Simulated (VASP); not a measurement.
# In (C2/m) in VASP: single point with BLYP

Aim: the single point of In with BLYP.

Everything below comes from runs of VASP 6.6.1. Logs are shortened: lines on timing, memory, paths and dates and some standing lists are left out, and cuts for length are marked.

## Step 1: The cell of the first run

Symmetry: C2/m, No. 12, monoclinic system. Conventional cell: a = 5.013 Å, b = 5.006 Å, c = 3.706 Å, α = 90.00°, β = 131.51°, γ = 90.00°. Within 4.7 Å of In (site symmetry 2/m) lie 12 In at 3.54 to 3.77 Å.

## Step 2: Single point, BLYP (34.82 Å³/atom)

File INCAR:

```
SYSTEM = In
PREC     = Accurate       ! precision mode
ENCUT    = 520            ! plane-wave cutoff, eV
EDIFF    = 1E-6           ! SCF threshold, eV
ISMEAR   = -1             ! smearing method
SIGMA    = 0.1            ! smearing width, eV
LREAL    = .FALSE.        ! projectors in reciprocal space
LASPH    = .TRUE.         ! aspherical terms in the spheres
NELM     = 100            ! most SCF steps
ALGO     = Normal         ! electronic algorithm
ISIF     = 2              ! what is computed and relaxed
LWAVE    = .FALSE.        ! write WAVECAR
LCHARG   = .FALSE.        ! write CHGCAR
GGA      = B5             ! functional
ALDAX    = 1.0          
AGGAX    = 1.0          
AGGAC    = 1.0          
ALDAC    = 0.0          
NBANDS   = 12             ! bands
```

File KPOINTS:

```
regular mesh
0
G
  18 18 21
  0 0 0
```

File POSCAR:

```
In
1.0
   -1.7521173856      1.7874743823      2.7753618255
    1.7874743823     -1.7521173856      2.7753618255
    1.7546303229      1.7546303229     -2.7521287183
In
1
Direct
    0.0000000000      0.0000000000      0.0000000000
```

Potentials or basis: VASP PAW PBE potentials, release 64 (In_d).

Command:

```
$ cat potpaw_PBE.64/In_d/POTCAR > POTCAR
$ mpirun -np 1 vasp_std > vasp.out
```

OUTCAR:

```text
SYSTEM = In
   PREC = Accurate
   ENCUT = 520
   EDIFF = 1E-6
   ISMEAR = -1
   LREAL = .FALSE.
   LASPH = .TRUE.
   NELM = 100
   ISIF = 2
   GGA = B5

 ion  position               nearest neighbor table
   1  0.000  0.000  0.000-

  Warning from LATTYP: Got some problem with cell dimensions!
  Tried to take original basis but could not verify dimensions!
  LATTYP: Found a base centered monoclinic cell.
 ALAT       =     5.0130616964
 B/A-ratio  =     0.9985392135
 C/A-ratio  =     0.7391942701
 COS(beta)  =    -0.6627235240

  Lattice vectors:

 A1 = (  -0.0025129373,  -3.5421047052,  -0.0232331072)
 A2 = (  -3.5421047052,  -0.0025129373,  -0.0232331072)
 A3 = (   1.7546303229,   1.7546303229,  -2.7521287183)

Analysis of symmetry for initial positions (statically):
=====================================================================
 Subroutine PRICEL returns:
 Original cell was already a primitive cell.

 Routine SETGRP: Setting up the symmetry group for a
 base centered monoclinic supercell.

 Subroutine GETGRP returns: Found  4 space group operations
 (whereof  4 operations were pure point group operations)
 out of a pool of  4 trial point group operations.

The static configuration has the point symmetry C_2h.

Analysis of symmetry for dynamics (positions and initial velocities):
=====================================================================
 Subroutine PRICEL returns:
 Original cell was already a primitive cell.

 Routine SETGRP: Setting up the symmetry group for a
 base centered monoclinic supercell.

 Subroutine GETGRP returns: Found  4 space group operations
 (whereof  4 operations were pure point group operations)
 out of a pool of  4 trial point group operations.

The dynamic configuration has the point symmetry C_2h.

 Subroutine INISYM returns: Found  4 space group operations
 (whereof  4 operations are pure point group operations),
 and found     1 'primitive' translations

----------------------------------------------------------------------------------------

                                     Primitive cell

  volume of cell :      34.8182

  direct lattice vectors                    reciprocal lattice vectors
    -1.752117386  1.787474382  2.775361826    -0.001369441  0.281149014  0.178374550
     1.787474382 -1.752117386  2.775361826     0.281149014 -0.001369441  0.178374550
     1.754630323  1.754630323 -2.752128718     0.282141435  0.282141435 -0.003594369

  length of vectors
     3.737327021  3.737327021  3.705626482     0.332962646  0.332962646  0.399024433

  position of ions in fractional coordinates (direct lattice)
     0.000000000  0.000000000  0.000000000

  ion indices of the primitive-cell ions
   primitive index   ion index
                 1           1

----------------------------------------------------------------------------------------

 KPOINTS: regular mesh

Automatic generation of k-mesh.
 Grid dimensions read from file:
 generate k-points for:   18   18   21

 Generating k-lattice:

  Cartesian coordinates                     Fractional coordinates (reciprocal lattice)
    -0.000076080  0.015619390  0.009909697     0.055555556  0.000000000  0.000000000
     0.015619390 -0.000076080  0.009909697     0.000000000  0.055555556  0.000000000
     0.013435306  0.013435306 -0.000171160     0.000000000  0.000000000  0.047619048

  Length of vectors
     0.018497925  0.018497925  0.019001163

  Shift w.r.t. Gamma in fractional coordinates (k-lattice)
     0.000000000  0.000000000  0.000000000

 Subroutine IBZKPT returns following result:
 ===========================================

 Found   1801 irreducible k-points:

 Following reciprocal coordinates:
            Coordinates               Weight
  0.000000  0.000000  0.000000      1.000000
  0.055556  0.000000  0.000000      4.000000
  0.111111  0.000000  0.000000      4.000000
  0.166667  0.000000  0.000000      4.000000
  0.222222  0.000000 -0.000000      4.000000
  0.277778  0.000000 -0.000000      4.000000
[... 16 lines left out ...]
 -0.277778  0.055556  0.000000      4.000000
 -0.222222  0.055556  0.000000      4.000000
 [... further k-points ...]
   k-points           NKPTS =   1801   k-points in BZ     NKDIM =   1801   number of bands    NBANDS=     12
   number of dos      NEDOS =    301   number of ions     NIONS =      1
   total plane-waves  NPLWV =  21952
   dimension x,y,z NGX =    28 NGY =   28 NGZ =   28
   dimension x,y,z NGXF=    56 NGYF=   56 NGZF=   56
   ions per type =               1
   NGX,Y,Z   is equivalent  to a cutoff of  12.46, 12.46, 12.56 a.u.
   NGXF,Y,Z  is equivalent  to a cutoff of  24.91, 24.91, 25.12 a.u.
 SYSTEM =  In
   PREC   = accura    normal or accurate (medium, high low for compatibility)
   ISTART =      0    job   : 0-new  1-cont  2-samecut
   ICHARG =      2    charge: 1-file 2-atom 10-const
   ISPIN  =      1    spin polarized calculation?
   LNONCOLLINEAR =      F non collinear calculations
   LSORBIT =      F    spin-orbit coupling
   LASPH  =      T    aspherical Exc in radial PAW
   ENCUT  =  520.0 eV  38.22 Ry    6.18 a.u.   6.95  6.95  6.89*2*pi/ulx,y,z
   NELM   =    100;   NELMIN=  2; NELMDL= -5     # of ELM steps
   EDIFF  = 0.1E-05   stopping-criterion for ELM
   LREAL  =      F    real-space projection
   EDIFFG = 0.1E-04   stopping-criterion for IOM
   NSW    =      0    number of steps for IOM
   IBRION =     -1    ionic relax: 0-MD 1-quasi-New 2-CG
   NFREE  =      0    steps in history (QN), initial steepest desc. (CG)
   ISIF   =      2    stress and relaxation
   ISYM   =      2    0-nonsym 1-usesym 2-fastsym
   POTIM  = 0.5000    time-step for ionic-motion
   TEBEG  =    0.0;   TEEND  =   0.0 temperature during run
   PSTRESS=    0.0 pullay stress
   NELECT =      13.0000    total number of electrons
   NUPDOWN=      -1.0000    fix difference up-down
   EMIN   =  10.00;   EMAX   =-10.00  energy-range for DOS
   EFERMI =   0.00;   METHOD = LEGACY
   ISMEAR =    -1;   SIGMA  =   0.10  broadening in eV -4-tet -1-fermi 0-gaus
   EFERMI_NEDOS =   21; number of points for ismear=-14 and -15
   IALGO  =     38    algorithm
   IMIX   =      4    mixing-type and parameters
     AMIX     =   0.40;   BMIX     =  1.00
     AMIX_MAG =   1.60;   BMIX_MAG =  1.00
  volume/ion in A,a.u.               =      34.82       234.96
  Fermi-wavevector in a.u.,A,eV,Ry     =   1.178838  2.227680 18.907446  1.389658
  Thomas-Fermi vector in A             =   2.315159
   LORBIT       =      0    0 simple, 1 ext, 2 COOP (PROOUT), +10 PAW based schemes
   GGA     = B5    functional components
   LHFCALC =     F    Hartree Fock is set to
   AEXX    =    0.0000 exact exchange contribution
   IVDW    =     0    specifies the selected vdW correction
   LEPSILON=     F    determine dielectric tensor
   LRPA    =     F    only Hartree local field effects (RPA)
 non-spin polarized calculation
  energy-cutoff  :      520.00
  volume of cell :       34.82
 maximum number of plane-waves:       961
   NGX = 13   NGY = 13   NGZ = 13

 number of electron      13.0000004 magnetization

 Free energy of the ion-electron system (eV)
  ---------------------------------------------------
  ext. energy  EPLUGINS =         0.00000000
  ---------------------------------------------------
  free energy    TOTEN  =        -1.84781371 eV

  energy without entropy =       -1.82638152  energy(sigma->0) =       -1.83709762

 E-fermi :   5.1446     XC(G=0):  -8.3920

 val. band max:        5.1425037782   @ k =  -0.3889  -0.3889   0.3333
 cond. band min:       5.1482447533   @ k =  -0.0556   0.3333   0.0476
 fundamental gap:      0.0057409751
 Fermi energy:         5.1446254599

 k-point     1 :       0.0000    0.0000    0.0000
  band No.  band energies     occupation
      1      -9.4049      2.00000
      2      -9.3353      2.00000
      3      -9.3342      2.00000
      4      -9.3198      2.00000
      5      -9.2467      2.00000
      6      -2.7077      2.00000
      7      12.8797      0.00000
      8      13.0432      0.00000
      9      13.1834      0.00000
     10      16.4339      0.00000
     11      16.8664      0.00000
     12      17.2940      0.00000

 k-point     2 :       0.0556    0.0000    0.0000
  band No.  band energies     occupation
      1      -9.4020      2.00000
      2      -9.3357      2.00000
      3      -9.3324      2.00000
      4      -9.3185      2.00000
      5      -9.2477      2.00000
      6      -2.6552      2.00000
      7      12.3610      0.00000
      8      12.9219      0.00000
      9      13.0933      0.00000
     10      16.0129      0.00000
     11      17.1592      0.00000
     12      17.4956      0.00000

 k-point     3 :       0.1111    0.0000    0.0000
  band No.  band energies     occupation
      1      -9.3944      2.00000
      2      -9.3383      2.00000
      3      -9.3270      2.00000
      4      -9.3131      2.00000
      5      -9.2503      2.00000
      6      -2.4974      2.00000
      7      11.1056      0.00000
      8      12.6737      0.00000
      9      12.9354      0.00000
     10      15.6774      0.00000
     11      17.1478      0.00000
     12      17.7070      0.00000
[... 286 lines left out ...]
 k-point    23 :      -0.2778    0.0556    0.0000
  band No.  band energies     occupation
      1      -9.3669      2.00000
      2      -9.3572      2.00000
      3      -9.3129      2.00000
      4      -9.2687      2.00000
      5      -9.2505      2.00000
      6      -1.4889      2.00000
      7       7.2293      0.00000
      8      11.3139      0.00000
      9      12.4852      0.00000
     10      15.2085      0.00000
     11      16.5847      0.00000
     12      17.3367      0.00000

 k-point    24 :      -0.2222    0.0556    0.0000
  band No.  band energies     occupation
      1      -9.3708      2.00000
      2      -9.3508      2.00000
      3      -9.3154      2.00000
      4      -9.2870      2.00000
      5      -9.2576      2.00000
      6      -1.9309      2.00000
      7       8.6369      0.00000
      8      11.6761      0.00000
      9      12.6316      0.00000
     10      15.3019      0.00000
     11      16.9932      0.00000
     12      17.8225      0.00000

 [... further k-points ...]
[... 5 lines left out ...]
  --------------------------------------------------------------------------------------
  -------------------------------------------------------------------------------------
  Total       -0.4296402     -0.4296402     -0.4071499     -0.0027669      0.0038065      0.0038065
  in kB      -19.7701307    -19.7701307    -18.7352301     -0.1273209      0.1751601      0.1751593
  external PRESSURE =     -19.4251638 kB  Pullay stress =       0.0000000 kB

 VOLUME and BASIS-vectors are now :
 -----------------------------------------------------------------------------
  energy-cutoff  :      520.00
  volume of cell :       34.82
      direct lattice vectors                 reciprocal lattice vectors
    -1.752117386  1.787474382  2.775361826    -0.001369441  0.281149014  0.178374550
     1.787474382 -1.752117386  2.775361826     0.281149014 -0.001369441  0.178374550
     1.754630323  1.754630323 -2.752128718     0.282141435  0.282141435 -0.003594369

 POSITION                                       TOTAL-FORCE (eV/Angst)
 -----------------------------------------------------------------------------------
      0.00000      0.00000      0.00000         0.000000      0.000000      0.000000
 -----------------------------------------------------------------------------------
    total drift:                               -0.000000     -0.000000     -0.000000

  FREE ENERGIE OF THE ION-ELECTRON SYSTEM (eV)
  ---------------------------------------------------
  free  energy   TOTEN  =        -1.8478137135 eV

  energy  without entropy=       -1.8263815218  energy(sigma->0) =       -1.83709762
```

It took 3.9 min on 1 thread of Intel Xeon 6975P-C (Granite Rapids), shared host; peak memory 0.75 GiB.

What came out:

* Free energy: -1.8478 eV
* Pressure: -1.9 GPa
* Band gap on the k mesh: zero (an odd number of electrons rules out a gap without spin polarisation)

Caveat: the PAW data sets were made with another functional, which shifts forces and pressure a little; spin-orbit coupling is left out, which moves the levels of the heavy elements.
